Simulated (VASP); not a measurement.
Wanted: the native input for a VASP 6.6.1 run.

```yaml
Task: single point
Functional: PBE
Potentials_or_basis: VASP PAW PBE potentials, release 64 (Ge_d, Pt)
Cutoff: 520 eV
k_mesh: 4 × 4 × 4
Occupations: gaussian, width 0.1 eV
Spin: no spin polarisation
Dipole_correction: no
Further_INCAR_settings: ALGO = Fast; EDIFF = 1e-07; NBANDS = 37
```

The structure of Ge2Pt3 lies in POSCAR:

```
Ge2Pt3
1.0
    4.4696019600      0.0000000000      0.0000000000
    0.0000000000      4.4696019600      0.0000000000
    0.0000000000      0.0000000000      4.4696019600
Ge Pt
2 3
Direct
    0.5000000000      0.5000000000      0.5000000000
    0.0000000000      0.0000000000      0.0000000000
    0.5000000000      0.0000000000      0.0000000000
    0.0000000000      0.5000000000      0.0000000000
    0.0000000000      0.0000000000      0.5000000000
```

The input as run:

INCAR

```
SYSTEM = Ge2Pt3
PREC = Accurate
ENCUT = 520
EDIFF = 1E-7
ISMEAR = 0
SIGMA = 0.1
LREAL = .False.
LASPH = .True.
NELM = 100
ALGO = Fast
ISIF = 2
LWAVE = .False.
LCHARG = .False.
GGA = PE
NBANDS = 37
```

KPOINTS

```
Automatic mesh
0
Gamma
  4 4 4
  0 0 0
```

Potentials or basis: VASP PAW PBE potentials, release 64 (Ge_d, Pt).

Run with:

```sh
$ cat potpaw_PBE.64/Ge_d/POTCAR potpaw_PBE.64/Pt/POTCAR > POTCAR
$ mpirun -np 1 vasp_std > vasp.out
```

It gave:

The pressure is 22.0 GPa. The band gap on the k mesh is zero (band 29 reaches 9.00 eV, above the bottom of band 30 at 6.90 eV).

Caveat: spin-orbit coupling is left out, which moves the levels of the heavy elements.

Wall time 26 s on 1 thread of AMD EPYC 9R45 96-Core Processor (Zen 5), on a shared host, peak memory 0.18 GiB.
